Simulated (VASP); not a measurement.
# Al (Fd-3m) in VASP: further runs

Al is run at these levels: LDA, PBEsol; tasks: single point.

Everything below comes from runs of VASP 6.6.1. Logs are shortened: lines on timing, memory, paths and dates and some standing lists are left out, and cuts for length are marked.

### 1 The cell of the first run

The structure is cubic, space group Fd-3m (No. 227). The conventional cell has a = 6.047 Å, b = 6.047 Å, c = 6.047 Å, α = 90.00°, β = 90.00°, γ = 90.00°. Al (site symmetry -43m) has 4 Al at 2.62 Å within 3.5 Å.

### 2 Single point, LDA

The input, INCAR:

```
SYSTEM = Al
PREC     = Accurate       ! precision mode
ENCUT    = 520            ! plane-wave cutoff, eV
EDIFF    = 1E-6           ! SCF threshold, eV
ISMEAR   = -1             ! smearing method
SIGMA    = 0.08           ! smearing width, eV
LREAL    = .False.        ! projectors in reciprocal space
LASPH    = .True.         ! aspherical terms in the spheres
NELM     = 100            ! most SCF steps
ALGO     = Normal         ! electronic algorithm
ISIF     = 2              ! what is computed and relaxed
LWAVE    = .False.        ! write WAVECAR
LCHARG   = .False.        ! write CHGCAR
GGA      = CA             ! functional
NBANDS   = 10             ! bands
```

The input, KPOINTS:

```
regular mesh
0
Gamma
  9 9 9
  0 0 0
```

The input, POSCAR:

```
Al
1.0
    0.0000000000      3.0233478945      3.0233478945
    3.0233478945      0.0000000000      3.0233478945
    3.0233478945      3.0233478945      0.0000000000
Al
2
Direct
    0.0000000000      0.0000000000      0.0000000000
    0.2500000000      0.2500000000      0.2500000000
```

Potentials or basis: VASP PAW LDA potentials, release 64 (Al).

Launch:

```sh
> cat potpaw_LDA.64/Al/POTCAR > POTCAR
> mpirun -np 1 vasp_std > vasp.out
```

OUTCAR:

```text
SYSTEM = Al
   PREC = Accurate
   ENCUT = 520
   EDIFF = 1E-6
   ISMEAR = -1
   LREAL = .False.
   LASPH = .True.
   NELM = 100
   ISIF = 2
   GGA = CA

 ion  position               nearest neighbor table
   1  0.000  0.000  0.000-   2 2.62   2 2.62   2 2.62   2 2.62
   2  0.250  0.250  0.250-   1 2.62   1 2.62   1 2.62   1 2.62

  LATTYP: Found a face centered cubic cell.
 ALAT       =     6.0466957890

  Lattice vectors:

 A1 = (   0.0000000000,   3.0233478945,   3.0233478945)
 A2 = (   3.0233478945,   0.0000000000,   3.0233478945)
 A3 = (   3.0233478945,   3.0233478945,   0.0000000000)

Analysis of symmetry for initial positions (statically):
=====================================================================
 Subroutine PRICEL returns:
 Original cell was already a primitive cell.

 Routine SETGRP: Setting up the symmetry group for a
 face centered cubic supercell.

 Subroutine GETGRP returns: Found 48 space group operations
 (whereof 24 operations were pure point group operations)
 out of a pool of 48 trial point group operations.

The static configuration has the point symmetry T_d .
 The point group associated with its full space group is O_h .

Analysis of symmetry for dynamics (positions and initial velocities):
=====================================================================
 Subroutine PRICEL returns:
 Original cell was already a primitive cell.

 Routine SETGRP: Setting up the symmetry group for a
 face centered cubic supercell.

 Subroutine GETGRP returns: Found 48 space group operations
 (whereof 24 operations were pure point group operations)
 out of a pool of 48 trial point group operations.

The dynamic configuration has the point symmetry T_d .
 The point group associated with its full space group is O_h .

 Subroutine INISYM returns: Found 48 space group operations
 (whereof 24 operations are pure point group operations),
 and found     1 'primitive' translations

----------------------------------------------------------------------------------------

                                     Primitive cell

  volume of cell :      55.2706

  direct lattice vectors                    reciprocal lattice vectors
     0.000000000  3.023347895  3.023347895    -0.165379578  0.165379578  0.165379578
     3.023347895  0.000000000  3.023347895     0.165379578 -0.165379578  0.165379578
     3.023347895  3.023347895  0.000000000     0.165379578  0.165379578 -0.165379578

  length of vectors
     4.275659596  4.275659596  4.275659596     0.286445832  0.286445832  0.286445832
[... 81 lines left out ...]
   EDIFF  = 0.1E-05   stopping-criterion for ELM
   LREAL  =      F    real-space projection
   EDIFFG = 0.1E-04   stopping-criterion for IOM
   NSW    =      0    number of steps for IOM
   IBRION =     -1    ionic relax: 0-MD 1-quasi-New 2-CG
   NFREE  =      0    steps in history (QN), initial steepest desc. (CG)
   ISIF   =      2    stress and relaxation
   ISYM   =      2    0-nonsym 1-usesym 2-fastsym
   POTIM  = 0.5000    time-step for ionic-motion
   TEBEG  =    0.0;   TEEND  =   0.0 temperature during run
   PSTRESS=    0.0 pullay stress
   NELECT =       6.0000    total number of electrons
   NUPDOWN=      -1.0000    fix difference up-down
   EMIN   =  10.00;   EMAX   =-10.00  energy-range for DOS
   EFERMI =   0.00;   METHOD = LEGACY
   ISMEAR =    -1;   SIGMA  =   0.08  broadening in eV -4-tet -1-fermi 0-gaus
   EFERMI_NEDOS =   21; number of points for ismear=-14 and -15
   IALGO  =     38    algorithm
   IMIX   =      4    mixing-type and parameters
     AMIX     =   0.40;   BMIX     =  1.00
     AMIX_MAG =   1.60;   BMIX_MAG =  1.00
  volume/ion in A,a.u.               =      27.64       186.49
  Fermi-wavevector in a.u.,A,eV,Ry     =   0.780957  1.475795  8.298110  0.609894
  Thomas-Fermi vector in A             =   1.884376
   LORBIT       =      0    0 simple, 1 ext, 2 COOP (PROOUT), +10 PAW based schemes
   GGA     = CA    functional components
   LHFCALC =     F    Hartree Fock is set to
   AEXX    =    0.0000 exact exchange contribution
   IVDW    =     0    specifies the selected vdW correction
   LEPSILON=     F    determine dielectric tensor
   LRPA    =     F    only Hartree local field effects (RPA)
 non-spin polarized calculation
  energy-cutoff  :      520.00
  volume of cell :       55.27
 maximum number of plane-waves:      1499
   NGX = 15   NGY = 15   NGZ = 15

 number of electron       6.0000000 magnetization

 Free energy of the ion-electron system (eV)
  ---------------------------------------------------
  ext. energy  EPLUGINS =         0.00000000
  ---------------------------------------------------
  free energy    TOTEN  =        -6.77287576 eV

  energy without entropy =       -6.73962763  energy(sigma->0) =       -6.75625169

 E-fermi :   2.6200     XC(G=0):  -8.2931

 val. band max:        2.5911848627   @ k =   0.3333   0.3333   0.0000
 cond. band min:       2.6620120435   @ k =   0.3333   0.2222   0.0000
 fundamental gap:      0.0708271808
 Fermi energy:         2.6199676566

 k-point     1 :       0.0000    0.0000    0.0000
  band No.  band energies     occupation
      1      -5.2384      2.00000
      2       4.7055      0.00000
      3       4.7055      0.00000
      4       4.7055      0.00000
      5       6.5432      0.00000
      6       6.5432      0.00000
      7       6.5432      0.00000
      8       7.6048      0.00000
      9      10.2844      0.00000
     10      10.5171      0.00000
[... 287 lines left out ...]
 k-point    24 :       0.4444    0.4444    0.0000
  band No.  band energies     occupation
      1      -2.4503      2.00000
      2      -1.0023      2.00000
      3       2.2673      1.97595
      4       2.2673      1.97595
      5       4.6085      0.00000
      6       4.8898      0.00000
      7      12.2493      0.00000
      8      12.2493      0.00000
      9      13.6236      0.00000
     10      14.0889      0.00000

 [... further k-points ...]
[... 5 lines left out ...]
  --------------------------------------------------------------------------------------
  -------------------------------------------------------------------------------------
  Total       -0.6288289     -0.6288289     -0.6288289      0.0000000      0.0000000      0.0000000
  in kB      -18.2284068    -18.2284068    -18.2284068      0.0000000      0.0000000      0.0000000
  external PRESSURE =     -18.2284068 kB  Pullay stress =       0.0000000 kB

 VOLUME and BASIS-vectors are now :
 -----------------------------------------------------------------------------
  energy-cutoff  :      520.00
  volume of cell :       55.27
      direct lattice vectors                 reciprocal lattice vectors
     0.000000000  3.023347895  3.023347895    -0.165379578  0.165379578  0.165379578
     3.023347895  0.000000000  3.023347895     0.165379578 -0.165379578  0.165379578
     3.023347895  3.023347895  0.000000000     0.165379578  0.165379578 -0.165379578

 POSITION                                       TOTAL-FORCE (eV/Angst)
 -----------------------------------------------------------------------------------
      0.00000      0.00000      0.00000        -0.000000      0.000000      0.000000
      1.51167      1.51167      1.51167         0.000000     -0.000000     -0.000000
 -----------------------------------------------------------------------------------
    total drift:                               -0.000000     -0.000000      0.000000

  FREE ENERGIE OF THE ION-ELECTRON SYSTEM (eV)
  ---------------------------------------------------
  free  energy   TOTEN  =        -6.7728757556 eV

  energy  without entropy=       -6.7396276317  energy(sigma->0) =       -6.75625169
```

OSZICAR:

```text
N       E                     dE             d eps       ncg     rms          rms(c)
DAV:   1    -0.156833903300E+00   -0.15683E+00   -0.18931E+03   700   0.408E+02
DAV:   2    -0.663168340198E+01   -0.64748E+01   -0.63032E+01   886   0.477E+01
DAV:   3    -0.678535030186E+01   -0.15367E+00   -0.15289E+00   886   0.630E+00
DAV:   4    -0.678695873247E+01   -0.16084E-02   -0.16083E-02   856   0.772E-01
DAV:   5    -0.678698316438E+01   -0.24432E-04   -0.24432E-04   858   0.882E-02    0.160E+00
DAV:   6    -0.677861405303E+01    0.83691E-02   -0.25250E-03   798   0.200E-01    0.968E-01
DAV:   7    -0.677284677688E+01    0.57673E-02   -0.70867E-03   774   0.334E-01    0.118E-01
DAV:   8    -0.677288322348E+01   -0.36447E-04   -0.35040E-04   794   0.894E-02    0.220E-02
DAV:   9    -0.677287664531E+01    0.65782E-05   -0.11769E-05   830   0.195E-02    0.156E-02
DAV:  10    -0.677287575556E+01    0.88974E-06   -0.23941E-06   762   0.741E-03
   1 F= -.67728758E+01 E0= -.67562517E+01  d E =-.332481E-01
```

Wall time 8.3 s (1 thread of Intel Xeon Platinum 8488C (Sapphire Rapids), shared host); peak memory 0.14 GiB.

Results:

| Item | Value |
| --- | --- |
| Free energy | -6.7729 eV |
| Pressure | -1.8 GPa |
| Band gap on the k mesh | zero (band 3 reaches 4.71 eV, above the bottom of band 4 at 1.63 eV) |

### 3 Single point, PBEsol

The input, INCAR:

```
SYSTEM = Al
ALGO = Normal
EDIFF = 1E-6
ENCUT = 520
GGA = PS
ISIF = 2
ISMEAR = -1
LASPH = .TRUE.
LCHARG = .FALSE.
LREAL = .FALSE.
LWAVE = .FALSE.
NBANDS = 10
NELM = 100
PREC = Accurate
SIGMA = 0.08
```

The input, KPOINTS:

```
k-points
0
G
  9 9 9
  0 0 0
```

POSCAR is that of step 2.

Potentials or basis: VASP PAW PBE potentials, release 64 (Al).

Launch:

```sh
> cat potpaw_PBE.64/Al/POTCAR > POTCAR
> mpirun -np 1 vasp_std > vasp.out
```

It took 9.3 s on 1 thread of Intel Xeon Platinum 8488C (Sapphire Rapids), shared host; peak memory 0.16 GiB.

The run converged. Its results:

- Free energy: -6.5173 eV
- Pressure: -0.9 GPa
- Band gap on the k mesh: zero (band 3 reaches 4.85 eV, above the bottom of band 4 at 1.73 eV)

Levels at points of the mesh, in eV from the Fermi level:
| k point | band 1 | band 2 | band 3 | band 4 | band 5 | band 6 | band 7 |
| --- | --- | --- | --- | --- | --- | --- | --- |
| (0.00, 0.00, 0.00) | -7.86 | 2.11 | 2.11 | 2.11 | 3.93 | 3.93 | 3.93 |

Caveat: the PAW data sets were made with another functional, which shifts forces and pressure a little.
